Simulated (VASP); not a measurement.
Input of a VASP 6.6.1 run:

File POSCAR:

```
Pb
1.0
    0.0000000000      2.4650000000      2.4650000000
    2.4650000000      0.0000000000      2.4650000000
    2.4650000000      2.4650000000      0.0000000000
Pb
1
Direct
    0.0000000000      0.0000000000      0.0000000000
```

Contents of INCAR.step1:

```
  PREC = Accurate
  ENCUT = 550
  ISMEAR = 0
  SIGMA = 0.1
  LREAL = False
  LASPH = True
  NELM = 120
  NBANDS = 13
  GGA = PE
  ALGO = Normal
  EDIFF = 1E-5
  LWAVE = True
  LCHARG = False
  GGA_COMPAT = False
```

The input INCAR.step2:

```
  PREC = Accurate
  ENCUT = 550
  EDIFF = 1E-6
  ISMEAR = 0
  SIGMA = 0.1
  LREAL = False
  LASPH = True
  NELM = 120
  ALGO = Normal
  ISIF = 2
  LWAVE = False
  LCHARG = False
  METAGGA = R2SCAN
  LMIXTAU = True
  LUSE_VDW = True
  IVDW_NL = 2
  BPARAM = 11.95
  CPARAM = 0.0093
  NBANDS = 13
  ISTART = 1
  GGA_COMPAT = False
```

KPOINTS

```
Automatic mesh
0
Gamma
  6 6 6
```

Potentials or basis: VASP PAW PBE potentials, release 64 (Pb_d).

Launch:

```console
$ cat potpaw_PBE.64/Pb_d/POTCAR > POTCAR
$ cp INCAR.step1 INCAR
$ mpirun -np 1 vasp_std > vasp.out
$ cp INCAR.step2 INCAR
$ mpirun -np 1 vasp_std > vasp.out
```

(1) Estimate the band gap on the k mesh.

(2) What does it give for the pressure?

## Answers

(1) zero (bands 7 and 8 overlap by 9.54 eV).

(2) 1.9 GPa.

Caveat: the k points lie up to 0.37 Å⁻¹ apart, too coarse for converged energies and pressures of a metal; the PAW data sets were made with another functional, which shifts forces and pressure a little; spin-orbit coupling is left out, which moves the levels of the heavy elements.

Run time: the VASP run behind this needed 70 s (wall time) on one MPI rank of Intel Xeon 8481C. The host was shared with other jobs.
